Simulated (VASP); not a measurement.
A run of VASP 6.6.1:

INCAR

```
SYSTEM = AlCo
PREC     = Accurate       ! precision mode
ENCUT    = 520            ! plane-wave cutoff, eV
EDIFF    = 1E-6           ! SCF threshold, eV
ISMEAR   = -1             ! smearing method
SIGMA    = 0.05           ! smearing width, eV
LREAL    = .FALSE.        ! projectors in reciprocal space
LASPH    = .TRUE.         ! aspherical terms in the spheres
NELM     = 60             ! most SCF steps
ALGO     = Normal         ! electronic algorithm
ISIF     = 2              ! what is computed and relaxed
LWAVE    = .FALSE.        ! write WAVECAR
LCHARG   = .FALSE.        ! write CHGCAR
LDIPOL   = .TRUE.       
IDIPOL   = 3            
DIPOL    = 0.5 0.5 0.500
GGA      = CA             ! functional
NBANDS   = 27             ! bands
```

Contents of KPOINTS:

```
Automatic mesh
0
G
  15 10 1
  0 0 0
```

The input POSCAR:

```
AlCo
1.0
    2.7937509608      0.0000000000      0.0000000000
    0.0000000000      3.9509604987      0.0000000000
    0.0000000000      0.0000000000     19.9510000000
Co Al
3 3
Direct
    0.7500000000      0.2500000000      0.4009833969
    0.7500000000      0.7500000000      0.5000000000
    0.7500000000      0.2500000000      0.5990166031
    0.2500000000      0.7500000000      0.4009833969
    0.2500000000      0.2500000000      0.5000000000
    0.2500000000      0.7500000000      0.5990166031
```

Potentials or basis: VASP PAW LDA potentials, release 64 (Co, Al).

Command:

```console
$ cat potpaw_LDA.64/Co/POTCAR potpaw_LDA.64/Al/POTCAR > POTCAR
$ mpirun -np 1 vasp_std > vasp.out
```

Hardware: 1 thread of Intel(R) Xeon(R) Platinum 8488C (Sapphire Rapids), on a shared host.

Estimate the wall time of this run.

It took 4.9 min on 1 thread of Intel(R) Xeon(R) Platinum 8488C (Sapphire Rapids), on a shared host, peak memory 0.41 GiB. Counts: scf iterations 27, k points 48.
